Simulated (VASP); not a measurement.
**AlO2: single point with PBE**

AlO2:

```
Al O
1.0
     1.45838    0.84200    4.01913
    -1.45838    0.84200    4.01913
     0.00000   -1.68400    4.01913
Al O
1 2
Cartesian
  0.0000 0.0000 0.0000
  0.0000 0.0000 7.1259
  0.0000 0.0000 4.9315
```

The cell was generated, and may not be a known phase.

```json
{
 "Program": "VASP 6.6.1",
 "Task": "single point",
 "Functional": "PBE",
 "Potentials or basis": "VASP PAW PBE potentials, release 64 (Al, O)",
 "Cutoff": "520 eV",
 "k mesh": "6 × 6 × 6",
 "Occupations": "gaussian, width 0.1 eV",
 "Spin": "collinear spin, ferromagnetic start",
 "Starting moments": "[0.0, 1.0, 1.0] μB",
 "Dipole correction": "no",
 "Further INCAR settings": "ALGO = Normal; EDIFF = 1e-06; NBANDS = 18"
}
```

The pressure is 0.6 GPa. The largest force is 0.055 eV/Å and the net moment is 0.67 μB per cell. The site moments are Al -0.01; O +0.29 μB. The valence electrons inside the program's atomic spheres are Al 0.71; O 5.02.

Forces on the atoms (eV/Å):
```
Al   0.000  0.000  0.000
O    0.000  0.000  0.055
O    0.000  0.000 -0.055
```

Stress tensor (GPa, compression positive):
```
 1.03  0.00  0.00
 0.00  1.03  0.00
 0.00  0.00 -0.17
```

Levels at points of the mesh, in eV from the Fermi level:
Spin up:
```tsv
k point	band 4	band 5	band 6	band 7	band 8	band 9	band 10	band 11	band 12	band 13
(0.00, 0.00, 0.00)	-2.02	-2.02	-1.39	-1.39	0.18	5.75	9.53	15.21	15.21	15.33
(0.50, 0.00, 0.00)	-5.32	-2.99	-2.45	-1.76	-0.37	9.89	9.92	12.03	13.86	14.88
(0.50, 0.50, 0.00)	-5.01	-3.39	-2.61	-1.22	-1.03	8.89	11.40	13.06	13.51	16.81
(0.50, 0.50, 0.50)	-2.78	-2.38	-2.38	-0.97	-0.97	7.38	7.96	14.80	14.80	16.50
```
Spin down:
```
           k point  band 4  band 5  band 6  band 7  band 8  band 9  band 10  band 11
(0.00, 0.00, 0.00)   -1.74   -1.74   -1.09   -1.09    1.27    5.93     9.74    15.23
(0.50, 0.00, 0.00)   -4.77   -2.74   -1.88   -1.47    0.67    9.97     9.99    12.13
(0.50, 0.50, 0.00)   -4.74   -3.14   -1.81   -0.92   -0.08    8.97    11.54    13.26
(0.50, 0.50, 0.50)   -2.10   -2.00   -1.85   -0.66   -0.66    7.66     8.21    14.82
```

Wall time 43 s on 1 thread of Intel(R) Xeon(R) Platinum 8259CL CPU @ 2.50GHz (Skylake/Cascade Lake), with other jobs on the host, peak memory 0.2 GiB.

Caveat: the k points lie up to 0.42 Å⁻¹ apart; a moment this small can come from the mesh or the smearing.
